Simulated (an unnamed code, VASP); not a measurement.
## AlN: VASP beside the unnamed code

File INCAR:

```
PREC = Accurate
ENCUT = 520
EDIFF = 1E-6
ISMEAR = 0
SIGMA = 0.05
LREAL = F
LASPH = T
NELM = 80
ALGO = Normal
ISIF = 2
LWAVE = F
LCHARG = T
GGA = CA
LELF = T
LVHAR = T
NBANDS = 26
```

Contents of KPOINTS:

```
Automatic mesh
0
Gamma
  8 6 4
```

POSCAR

```
AlN
1.0
   -1.6378403119      2.8368226349      0.0000000000
    0.0000000000      0.0000000000      4.1006264518
    4.9135209358      2.8368226349      0.0000000000
Al N
4 4
Direct
    0.5743505330      0.7500000000      0.2671596343
    1.0000000000      0.7500000000      0.6666666667
    0.0000000000      0.2500000000      0.3333333333
    0.5000000000      0.2500000000      0.8333333333
    0.5000000000      0.2500000000      0.1666666667
    1.0000000000      0.2500000000      0.6666666667
    0.0000000000      0.7500000000      0.3333333333
    0.5000000000      0.7500000000      0.8333333333
```

Input for the unnamed code:

```yaml
crystal:
  lattice:
    - [-1.6378403119, 2.8368226349, 0.0]
    - [0.0, 0.0, 4.1006264518]
    - [4.9135209358, 2.8368226349, 0.0]
  atoms:
    - { symbol: Al, position: [0.574350533, 0.75, 0.2671596343] }
    - { symbol: Al, position: [1.0, 0.75, 0.6666666667] }
    - { symbol: Al, position: [0.0, 0.25, 0.3333333333] }
    - { symbol: Al, position: [0.5, 0.25, 0.8333333333] }
    - { symbol: "N", position: [0.5, 0.25, 0.1666666667] }
    - { symbol: "N", position: [1.0, 0.25, 0.6666666667] }
    - { symbol: "N", position: [0.0, 0.75, 0.3333333333] }
    - { symbol: "N", position: [0.5, 0.75, 0.8333333333] }
basis:
  ecutwfc: 420
kpoints:
  mp_grid: { grid: [8, 6, 4] }
hamiltonian:
  xc: lda
  pseudopotentials: { kind: paw, paw: { folder: soft_1 } }
scf:
  occupations: { method: gaussian, width: 0.05 }
output:
  forces: true
  stress: true
  eigenvalues: true
```

Alike in both runs: task single point; functional LDA; k mesh 8 × 6 × 4; occupations gaussian, width 0.05 eV; no spin polarisation.

|  | VASP | unnamed code |
| --- | --- | --- |
| version | VASP 6.6.1 | unnamed code |
| potentials or method | VASP PAW LDA potentials, release 64 (Al, N), cutoff 520 eV | scalar-relativistic, plane waves, PAW |
| valence electrons in the cell | 32 | 32 |

VASP gave:

* gap on the k mesh at the Fermi level (eV): 2.50
* least direct gap on the mesh (eV): 2.50
* pressure (GPa): 17.6
* traceless stress, the component that is largest in VASP (GPa): 32.83
* rms of the force components (eV/Å): 5.539

Problem. Estimate the unnamed code's values.

Solution. gap on the k mesh at the Fermi level (eV): 2.50; least direct gap on the mesh (eV): 2.50; pressure (GPa): 16.7; traceless stress, the component that is largest in VASP (GPa): 32.14; rms of the force components (eV/Å): 5.464.

LDA's correlation is that of Perdew and Zunger in VASP and of Perdew and Wang (1992) in the unnamed code. Atom by atom the forces differ by 0.077 eV/Å (rms over components).

Cost of the runs:

|  | VASP | unnamed code |
| --- | --- | --- |
| wall time | not given | 12 s |
| run on | 1 core | 2 threads |
| processor | AMD EPYC 7R13 | Arm Neoverse N1 |
| launch command | `mpirun -np 1 vasp_std > vasp.out` | `dft run input.yaml --threads 2 --pin off --max-ram 4096MiB --backend cpu --events-out ev --progress --plain --runs-dir out` |

Each run was timed once on a shared host, so it is rough. A time includes anything else that the run computed. The unnamed code was a development build.
